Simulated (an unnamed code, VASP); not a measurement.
**EuS: VASP beside the unnamed code**

File INCAR:

```
SYSTEM = EuS
PREC = Accurate ; ENCUT = 600
EDIFF = 1E-6 ; ISMEAR = -1
SIGMA = 0.1 ; LREAL = .FALSE.
LASPH = .TRUE. ; NELM = 200
ALGO = Normal ; ISIF = 2
LWAVE = .FALSE. ; LCHARG = .FALSE.
ISPIN = 2 ; MAGMOM = 4.9 0
LORBIT = 11 ; LMAXMIX = 6
GGA = PE ; NBANDS = 22
GGA_COMPAT = .FALSE.
```

KPOINTS

```
Automatic mesh
0
G
  9 9 9
  0 0 0
```

Contents of POSCAR:

```
EuS
1.0
    0.0000000000      2.9785000000      2.9785000000
    2.9785000000      0.0000000000      2.9785000000
    2.9785000000      2.9785000000      0.0000000000
Eu S
1 1
Direct
    0.0000000000      0.0000000000      0.0000000000
    0.5000000000      0.5000000000      0.5000000000
```

Input for the unnamed code:

```yaml
crystal:
  lattice:
    - [0.0, 2.9785, 2.9785]
    - [2.9785, 0.0, 2.9785]
    - [2.9785, 2.9785, 0.0]
  atoms:
    - { symbol: Eu, position: [0.0, 0.0, 0.0] }
    - { symbol: S, position: [0.5, 0.5, 0.5] }
kpoints:
  mp_grid:
    grid: [9, 9, 9]
hamiltonian:
  xc: pbe
magnetization:
  spin_polarized: true
  per_species:
    Eu: 4.9
scf:
  n_extra_bands: 10
  occupations:
    method: fermi_dirac
output:
  dos:
    de: 0.1
    projected: true
```

Alike in both runs: task single point; functional PBE; k mesh 9 × 9 × 9; collinear spin.

|  | VASP | unnamed code |
| --- | --- | --- |
| version | VASP 6.6.1 | unnamed code |
| potentials or method | VASP PAW PBE potentials, release 64 (Eu, S), cutoff 600 eV | plane waves, PAW |
| occupations | fermi-dirac, width 0.1 eV | fermi-dirac |
| valence electrons in the cell | 23 | 23 |

The unnamed code gave:

```
gap on the k mesh at the Fermi level (eV)                     : none
net moment per atom (μB)                                      : 3.48
size of the moment on the site where the two differ most (μB) : 6.75
```

What did VASP give for the same quantities?

gap on the k mesh at the Fermi level (eV): none; net moment per atom (μB): 3.48; size of the moment on the site where the two differ most (μB): 6.57.

Site moments also hang on the region over which each program counts them. A gap of «none» marks a metal or a gap that the smearing closes. The unnamed code's warnings: given moment on shells.

Spin-orbit coupling is off throughout.
